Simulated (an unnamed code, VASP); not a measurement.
# One calculation of IrC2N2, two programs

```
CELL_PARAMETERS angstrom
5.88262 0.00000 0.00000
0.00000 5.88262 0.00000
0.00000 0.00000 5.88262
ATOMIC_POSITIONS crystal
Ir 0.00000 0.00000 0.00000
Ir 0.50000 0.50000 0.50000
C 0.18814 0.18814 0.18814
C 0.18814 0.81186 0.81186
C 0.81186 0.18814 0.81186
C 0.81186 0.81186 0.18814
N 0.30297 0.30297 0.30297
N 0.30297 0.69703 0.69703
N 0.69703 0.30297 0.69703
N 0.69703 0.69703 0.30297
```

Alike in both runs: task single point; functional PBE; k mesh 4 × 4 × 4; occupations gaussian, width 0.1 eV; collinear spin.

```csv
,VASP,unnamed code
version,VASP 6.6.1,unnamed code
potentials or method,"VASP PAW PBE potentials, release 64 (Ir, C, N)","scalar-relativistic, plane waves, PAW"
plane-wave cutoff (eV),520,420
valence electrons in the cell,54,70
```

```tsv
	VASP	unnamed code	unnamed code less VASP
gap on the k mesh at the Fermi level (eV)	none	none	-
pressure (GPa)	1.6	1.4	-0.19
rms of the force components (eV/Å)	1.659	1.309	-0.3504
net moment per atom (μB)	0.00	0.02	+0.018
size of the moment on the site where the two differ most (μB)	0.00	0.71	+0.713
```

Site moments also hang on the region over which each program counts them. Atom by atom the forces differ by 0.354 eV/Å (rms over components). A gap of «none» marks a metal or a gap that the smearing closes. VASP's potentials hold 54 valence electrons a cell and the unnamed code's 70, so a difference there can come from the potentials and not from the codes. The unnamed code's warnings: seeded moment not kept.

Neither program's run includes spin-orbit coupling. Noted on VASP's run: the standard files for N, O and F lose accuracy on very short bonds.

Run times:

|  | VASP | unnamed code |
| --- | --- | --- |
| wall time | not given | 26 s |
| run on | 1 core | 1 thread |
| processor | Intel Xeon Platinum 8488C (Sapphire Rapids) | Intel Xeon Platinum 8581C (Emerald Rapids) |
| launch command | `mpirun -np 1 vasp_std > vasp.out` | `dft run input.yaml --threads 1 --pin off --max-ram 2560MiB --backend cpu --events-out ev --progress --plain --runs-dir out` |

Each run was timed once on a shared host, so it is rough. A run may also have computed things that aren't shown. The unnamed code was a development build.
